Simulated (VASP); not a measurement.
# Al9O in VASP: notebook

The runs below take Al9O through single point, with PBE.

All numbers are computed with VASP 6.6.1; they aren't measurements. Logs are shortened: lines on timing, memory, paths and dates and some standing lists are left out, and cuts for length are marked.

## (1) The cell of the first run

The cell holds a slab with vacuum, 10 atoms: a = 2.854 Å, b = 2.854 Å, c = 35.761 Å, α = 90.00°, β = 90.00°, γ = 120.00°.

## (2) Single point, PBE, collinear spin, ferromagnetic start

INCAR

```
  PREC = Accurate
  ENCUT = 520
  EDIFF = 1E-6
  ISMEAR = 0
  SIGMA = 0.1
  LREAL = False
  LASPH = True
  NELM = 200
  ALGO = Normal
  ISIF = 2
  LWAVE = False
  LCHARG = False
  ISPIN = 2
  MAGMOM = 0 0 0 0 0 0 0 0 0 2
  LORBIT = 11
  LDIPOL = True
  IDIPOL = 3
  DIPOL = 0.5 0.5 0.402
  GGA = PE
  NBANDS = 32
  GGA_COMPAT = False
  NELMDL = -8
```

KPOINTS

```
regular mesh
0
Gamma
  9 9 1
```

POSCAR

```
Al9O
1.0
    2.8535431553      0.0000000000      0.0000000000
   -1.4267715776      2.4712408633      0.0000000000
    0.0000000000      0.0000000000     35.7605581613
Al O
9 1
Direct
    0.3333333333      0.6666666667      0.1118550774
    0.0000000000      0.0000000000      0.1774403133
    0.6666666667      0.3333333333      0.2430255492
    0.0000000000      0.0000000000      0.3086107852
    0.3333333333      0.6666666667      0.3736276285
    0.0000000000      0.0000000000      0.4386134276
    0.6666666667      0.3333333333      0.5047341701
    0.0000000000      0.0000000000      0.5701287275
    0.3333333333      0.6666666667      0.6364709985
    1.0000000000      0.0000000000      0.6602402025
```

Potentials or basis: VASP PAW PBE potentials, release 64 (Al, O).

The run is started by

```sh
$ cat potpaw_PBE.64/Al/POTCAR potpaw_PBE.64/O/POTCAR > POTCAR
$ mpirun -np 1 vasp_std > vasp.out
```

OUTCAR:

```text
PREC = Accurate
   ENCUT = 520
   EDIFF = 1E-6
   ISMEAR = 0
   LREAL = False
   LASPH = True
   NELM = 200
   ISIF = 2
   ISPIN = 2
   LORBIT = 11
   GGA = PE
   NELMDL = -8

 ion  position               nearest neighbor table
   1  0.333  0.667  0.112-   2 2.87   2 2.87   2 2.87
   2  0.000  0.000  0.177-   3 2.87   1 2.87   3 2.87   1 2.87   3 2.87   1 2.87
   3  0.667  0.333  0.243-   2 2.87   2 2.87   2 2.87   4 2.87   4 2.87   4 2.87
   4  0.000  0.000  0.309-   5 2.85   5 2.85   5 2.85   3 2.87   3 2.87   3 2.87
   5  0.333  0.667  0.374-   6 2.85   6 2.85   6 2.85   4 2.85   4 2.85   4 2.85
   6  0.000  0.000  0.439-   5 2.85   5 2.85   5 2.85   7 2.88   7 2.88   7 2.88
   7  0.667  0.333  0.505-   8 2.86   8 2.86   8 2.86   6 2.88   6 2.88   6 2.88
   8  0.000  0.000  0.570-   7 2.86   7 2.86   7 2.86   9 2.89   9 2.89   9 2.89
   9  0.333  0.667  0.636-  10 1.85  10 1.85  10 1.85   8 2.89   8 2.89   8 2.89
  10  0.000  0.000  0.660-   9 1.85   9 1.85   9 1.85

  LATTYP: Found a hexagonal cell.
 ALAT       =     2.8535431553
 C/A-ratio  =    12.5319843490

  Lattice vectors:

 A1 = (   2.8535431553,   0.0000000000,   0.0000000000)
 A2 = (  -1.4267715776,   2.4712408633,   0.0000000000)
 A3 = (   0.0000000000,   0.0000000000,  35.7605581613)

Analysis of symmetry for initial positions (statically):
=====================================================================
 Subroutine PRICEL returns:
 Original cell was already a primitive cell.

 Routine SETGRP: Setting up the symmetry group for a
 hexagonal supercell.

 Subroutine GETGRP returns: Found  6 space group operations
 (whereof  6 operations were pure point group operations)
 out of a pool of 24 trial point group operations.

The static configuration has the point symmetry C_3v.

Analysis of symmetry for dynamics (positions and initial velocities):
=====================================================================
 Subroutine PRICEL returns:
 Original cell was already a primitive cell.

 Routine SETGRP: Setting up the symmetry group for a
 hexagonal supercell.

 Subroutine GETGRP returns: Found  6 space group operations
 (whereof  6 operations were pure point group operations)
 out of a pool of 24 trial point group operations.

The dynamic configuration has the point symmetry C_3v.

Analysis of structural, dynamic, and magnetic symmetry:
=====================================================================
 Subroutine PRICEL returns:
 Original cell was already a primitive cell.

 Routine SETGRP: Setting up the symmetry group for a
 hexagonal supercell.

 Subroutine GETGRP returns: Found  6 space group operations
 (whereof  6 operations were pure point group operations)
 out of a pool of 24 trial point group operations.

The overall configuration has the point symmetry C_3v.

 Subroutine INISYM returns: Found  6 space group operations
 (whereof  6 operations are pure point group operations),
 and found     1 'primitive' translations

----------------------------------------------------------------------------------------

                                     Primitive cell

  volume of cell :     252.1760

  direct lattice vectors                    reciprocal lattice vectors
     2.853543155  0.000000000  0.000000000     0.350441520  0.202327506  0.000000000
    -1.426771578  2.471240863  0.000000000     0.000000000  0.404655012  0.000000000
     0.000000000  0.000000000 35.760558161     0.000000000  0.000000000  0.027963769

  length of vectors
     2.853543155  2.853543155 35.760558161     0.404655012  0.404655012  0.027963769

  position of ions in fractional coordinates (direct lattice)
     0.333333333  0.666666667  0.111855077
     0.000000000  0.000000000  0.177440313
     0.666666667  0.333333333  0.243025549
     0.000000000  0.000000000  0.308610785
     0.333333333  0.666666667  0.373627629
     0.000000000  0.000000000  0.438613428
     0.666666667  0.333333333  0.504734170
     0.000000000  0.000000000  0.570128727
     0.333333333  0.666666667  0.636470999
     0.000000000  0.000000000  0.660240202

  ion indices of the primitive-cell ions
[... 69 lines left out ...]
   NELM   =    200;   NELMIN=  2; NELMDL= -8     # of ELM steps
   EDIFF  = 0.1E-05   stopping-criterion for ELM
   LREAL  =      F    real-space projection
   EDIFFG = 0.1E-04   stopping-criterion for IOM
   NSW    =      0    number of steps for IOM
   IBRION =     -1    ionic relax: 0-MD 1-quasi-New 2-CG
   NFREE  =      0    steps in history (QN), initial steepest desc. (CG)
   ISIF   =      2    stress and relaxation
   ISYM   =      2    0-nonsym 1-usesym 2-fastsym
   POTIM  = 0.5000    time-step for ionic-motion
   TEBEG  =    0.0;   TEEND  =   0.0 temperature during run
   PSTRESS=    0.0 pullay stress
   NELECT =      33.0000    total number of electrons
   NUPDOWN=      -1.0000    fix difference up-down
   EMIN   =  10.00;   EMAX   =-10.00  energy-range for DOS
   EFERMI =   0.00;   METHOD = LEGACY
   ISMEAR =     0;   SIGMA  =   0.10  broadening in eV -4-tet -1-fermi 0-gaus
   EFERMI_NEDOS =   21; number of points for ismear=-14 and -15
   IALGO  =     38    algorithm
   IMIX   =      4    mixing-type and parameters
     AMIX     =   0.40;   BMIX     =  1.00
     AMIX_MAG =   1.60;   BMIX_MAG =  1.00
  volume/ion in A,a.u.               =      25.22       170.18
  Fermi-wavevector in a.u.,A,eV,Ry     =   0.831148  1.570641  9.398993  0.690806
  Thomas-Fermi vector in A             =   1.943985
   LORBIT       =     11    0 simple, 1 ext, 2 COOP (PROOUT), +10 PAW based schemes
   GGA     = PE    functional components
   LHFCALC =     F    Hartree Fock is set to
   AEXX    =    0.0000 exact exchange contribution
   IVDW    =     0    specifies the selected vdW correction
   LEPSILON=     F    determine dielectric tensor
   LRPA    =     F    only Hartree local field effects (RPA)
 spin polarized calculation
 Gauss-broadening in eV      SIGMA  =   0.10
  energy-cutoff  :      520.00
  volume of cell :      252.18
 maximum number of plane-waves:      6837
 NGX is ok and might be reduce to    24

 dipolmoment           0.000000      0.000000     -0.063839 electrons x Angstroem

 number of electron      33.0000004 magnetization       0.0000031

 number of electron      33.0000004 magnetization      -0.0000327

 dipolmoment           0.000000      0.000000      0.072988 electrons x Angstroem

 Free energy of the ion-electron system (eV)
  ---------------------------------------------------
  ext. energy  EPLUGINS =         0.00000000
  ---------------------------------------------------
  free energy    TOTEN  =       -42.24410892 eV

  energy without entropy =      -42.21643317  energy(sigma->0) =      -42.23027104

 E-fermi :   2.8590     XC(G=0):  -6.6767

 val. band max:        2.8350164221   @ k =   0.3333   0.1111   0.0000
 cond. band min:       2.8780829548   @ k =   0.3333   0.2222   0.0000
 fundamental gap:      0.0430665327
 Fermi energy:         2.8589943194

 spin component 1

 k-point     1 :       0.0000    0.0000    0.0000
  band No.  band energies     occupation
      1     -17.5975      1.00000
      2      -8.1920      1.00000
      3      -7.9283      1.00000
      4      -7.5497      1.00000
      5      -6.9619      1.00000
      6      -6.2322      1.00000
[... 361 lines left out ...]
     27       4.8072      0.00000
     28       4.8799      0.00000
 Fermi energy:         2.8589943194

 spin component 2

 k-point     1 :       0.0000    0.0000    0.0000
  band No.  band energies     occupation
      1     -17.5975      1.00000
      2      -8.1921      1.00000
      3      -7.9283      1.00000
      4      -7.5497      1.00000
      5      -6.9620      1.00000
      6      -6.2323      1.00000
[... 361 lines left out ...]
     27       4.8072      0.00000
     28       4.8799      0.00000
 [bands above 28 left out]

------------------------ aborting loop because EDIFF is reached ----------------------------------------

 vacuum level on the upper side and lower side of the slab       (xc-potential included)         0.805        -1.041

  FORCE on cell =-STRESS in cart. coord.  units (eV):
  Direction    XX          YY          ZZ          XY          YZ          ZX
  --------------------------------------------------------------------------------------
  -------------------------------------------------------------------------------------
  Total       -0.1326267     -0.1326267     -0.6018767     -0.0000000      0.0000000     -0.0000000
  in kB       -0.8426319     -0.8426319     -3.8239686     -0.0000000      0.0000000     -0.0000000
  external PRESSURE =      -1.8364108 kB  Pullay stress =       0.0000000 kB

 VOLUME and BASIS-vectors are now :
 -----------------------------------------------------------------------------
  energy-cutoff  :      520.00
  volume of cell :      252.18
      direct lattice vectors                 reciprocal lattice vectors
     2.853543155  0.000000000  0.000000000     0.350441520  0.202327506  0.000000000
    -1.426771578  2.471240863  0.000000000     0.000000000  0.404655012  0.000000000
     0.000000000  0.000000000 35.760558161     0.000000000  0.000000000  0.027963769

 POSITION                                       TOTAL-FORCE (eV/Angst)
 -----------------------------------------------------------------------------------
     -0.00000      1.64749      4.00000         0.000000     -0.000000     -0.071738
      0.00000      0.00000      6.34536         0.000000     -0.000000      0.039064
      1.42677      0.82375      8.69073         0.000000     -0.000000     -0.045371
      0.00000      0.00000     11.03609        -0.000000     -0.000000      0.030578
     -0.00000      1.64749     13.36113         0.000000     -0.000000      0.001750
      0.00000      0.00000     15.68506         0.000000     -0.000000      0.127187
      1.42677      0.82375     18.04958         0.000000     -0.000000     -0.169523
      0.00000      0.00000     20.38812        -0.000000     -0.000000      0.000352
     -0.00000      1.64749     22.76056         0.000000      0.000000      1.777985
      0.00000      0.00000     23.61056        -0.000000     -0.000000     -1.690286
 -----------------------------------------------------------------------------------
    total drift:                               -0.000000     -0.000000      0.000095

  FREE ENERGIE OF THE ION-ELECTRON SYSTEM (eV)
  ---------------------------------------------------
  free  energy   TOTEN  =       -42.2441089175 eV

  energy  without entropy=      -42.2164331672  energy(sigma->0) =      -42.23027104

 vacuum level on the upper side and lower side of the slab         8.501         6.619

 total charge

# of ion       s       p       d       tot
------------------------------------------
    1        0.449   0.310   0.000   0.759
    2        0.430   0.335   0.000   0.765
    3        0.430   0.338   0.000   0.768
    4        0.434   0.333   0.000   0.766
    5        0.426   0.346   0.000   0.772
    6        0.433   0.332   0.000   0.766
    7        0.429   0.337   0.000   0.766
    8        0.435   0.330   0.000   0.765
    9        0.360   0.395   0.000   0.755
   10        1.570   3.524   0.000   5.094
--------------------------------------------------
tot          5.395   6.581   0.000  11.976

 magnetization (x)

# of ion       s       p       d       tot
------------------------------------------
    1        0.000   0.000   0.000   0.000
    2        0.000   0.000   0.000   0.000
    3       -0.000  -0.000   0.000  -0.000
    4       -0.000  -0.000   0.000  -0.000
    5       -0.000  -0.000   0.000  -0.000
    6       -0.000  -0.000   0.000  -0.000
    7       -0.000  -0.000   0.000  -0.000
    8       -0.000  -0.000   0.000  -0.000
    9        0.000   0.000   0.000   0.000
   10       -0.000  -0.000   0.000  -0.000
--------------------------------------------------
tot         -0.000  -0.000   0.000  -0.000
```

Wall time 11 min (1 thread of Oxide Virtual Turin-like, shared host); peak memory 0.54 GiB.

What came out:

```yaml
Free_energy: -42.2441 eV
Largest_force: 1.778 eV/Å
Net_moment: 0.00 μB per cell
Valence_electrons_inside_the_program's_atomic_spheres: Al 0.76, 0.77 (each value once); O 5.09
```

Forces in eV/Å, atoms in the order of the input:
```
Al   0.000  0.000 -0.072
Al   0.000  0.000  0.039
Al   0.000  0.000 -0.045
Al   0.000  0.000  0.031
Al   0.000  0.000  0.002
Al   0.000  0.000  0.127
Al   0.000  0.000 -0.170
Al   0.000  0.000  0.000
Al   0.000  0.000  1.778
O    0.000  0.000 -1.690
```

Levels at points of the mesh, in eV from the Fermi level:
Spin up:
```
           k point  band 13  band 14  band 15  band 16  band 17  band 18
(0.00, 0.00, 0.00)    -3.68    -2.61    -1.16     0.40     1.94     3.27
```
Spin down:
| k point | band 12 | band 13 | band 14 | band 15 | band 16 | band 17 | band 18 | band 19 |
| --- | --- | --- | --- | --- | --- | --- | --- | --- |
| (0.00, 0.00, 0.00) | -3.68 | -3.68 | -2.61 | -1.16 | 0.40 | 1.94 | 3.29 | 4.21 |

(Part 1 of 2 ends here.)
